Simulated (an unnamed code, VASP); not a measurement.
**Bi2Se3 in VASP and in the unnamed code**

File INCAR:

```
  PREC = Accurate
  ENCUT = 520
  EDIFF = 1E-6
  ISMEAR = 0
  SIGMA = 0.05
  LREAL = False
  LASPH = True
  NELM = 100
  ALGO = Normal
  ISIF = 2
  LWAVE = False
  LCHARG = True
  LDIPOL = True
  IDIPOL = 3
  DIPOL = 0.5 0.5 0.500
  GGA = PE
  IVDW = 12
  LELF = True
  LVHAR = True
  LVACPOTAV = True
  NBANDS = 59
```

Contents of KPOINTS:

```
regular mesh
0
Gamma
  9 9 1
```

Contents of POSCAR:

```
Bi2Se3
1.0
    4.1436098281      0.0000000000      0.0000000000
   -2.0718049140      3.5884713745      0.0000000000
    0.0000000000      0.0000000000     31.4820458992
Se Bi
6 4
Direct
    0.0000000000      0.0000000000      0.2382310230
    0.6666666667      0.3333333333      0.3492334484
    0.3333333333      0.6666666667      0.4602358738
    0.6666666667      0.3333333333      0.5397641262
    0.3333333333      0.6666666667      0.6507665516
    0.0000000000      0.0000000000      0.7617689770
    0.3333333333      0.6666666667      0.2881749062
    0.0000000000      0.0000000000      0.4102919906
    0.0000000000      0.0000000000      0.5897080094
    0.6666666667      0.3333333333      0.7118250938
```

Input for the unnamed code:

```yaml
crystal:
  lattice:
    - [4.1436098723, 0.0, 0.0]
    - [-2.0718049361, 3.5884714128, 0.0]
    - [0.0, 0.0, 31.482045783]
  atoms:
    - { symbol: Se, position: [0.0, 0.0, 0.2382310239] }
    - { symbol: Bi, position: [0.3333333333, 0.6666666667, 0.2881749063] }
    - { symbol: Se, position: [0.6666666667, 0.3333333333, 0.3492334478] }
    - { symbol: Bi, position: [0.0, 0.0, 0.4102919893] }
    - { symbol: Se, position: [0.3333333333, 0.6666666667, 0.4602358718] }
    - { symbol: Se, position: [0.6666666667, 0.3333333333, 0.5397641282] }
    - { symbol: Bi, position: [0.0, 0.0, 0.5897080107] }
    - { symbol: Se, position: [0.3333333333, 0.6666666667, 0.6507665522] }
    - { symbol: Bi, position: [0.6666666667, 0.3333333333, 0.7118250937] }
    - { symbol: Se, position: [0.0, 0.0, 0.7617689761] }
basis:
  ecutwfc: 420
kpoints:
  mp_grid: { grid: [9, 9, 1] }
hamiltonian:
  xc: pbe
  dispersion: d3bj
scf:
  occupations: { method: gaussian, width: 0.05 }
output:
  forces: true
  eigenvalues: true
  write_density: true
  write_potential: true
  elf: true
  volumetric_format: npy
efield:
  axis: 3
  dipole_correction: true
  ramp_width: 0.04
```

Alike in both runs: task single point; functional PBE; dispersion D3(BJ); k mesh 9 × 9 × 1; occupations gaussian, width 0.05 eV; no spin polarisation.

|  | VASP | unnamed code |
| --- | --- | --- |
| version | VASP 6.6.1 | unnamed code |
| potentials or method | VASP PAW PBE potentials, release 64 (Se, Bi_d) | scalar-relativistic, plane waves, PAW |
| plane-wave cutoff (eV) | 520 | 420 |
| valence electrons in the cell | 96 | 156 |

The unnamed code gave:

* gap on the k mesh at the Fermi level (eV): 0.51
* least direct gap on the mesh (eV): 0.51
* rms of the force components (eV/Å): 0.015

Q: What did VASP give for the same quantities?

A: gap on the k mesh at the Fermi level (eV): 0.51; least direct gap on the mesh (eV): 0.51; rms of the force components (eV/Å): 0.014.

VASP's potentials hold 96 valence electrons a cell and the unnamed code's 156, so a difference there can come from the potentials and not from the codes. The unnamed code's warnings: xc potential rough in thin density.

Spin-orbit coupling is off throughout.

Run times:

- unnamed code: 17 s of wall time on 4 threads of an Intel Xeon at 2.8 GHz (Skylake/Cascade Lake), started by `dft run input.yaml --threads 4 --pin off --max-ram 9216MiB --backend cpu --events-out ev --progress --plain --runs-dir out`.

Each run was timed once on a host shared with other jobs, which can slow it. A time includes anything else that the run computed. The unnamed code was a development build.
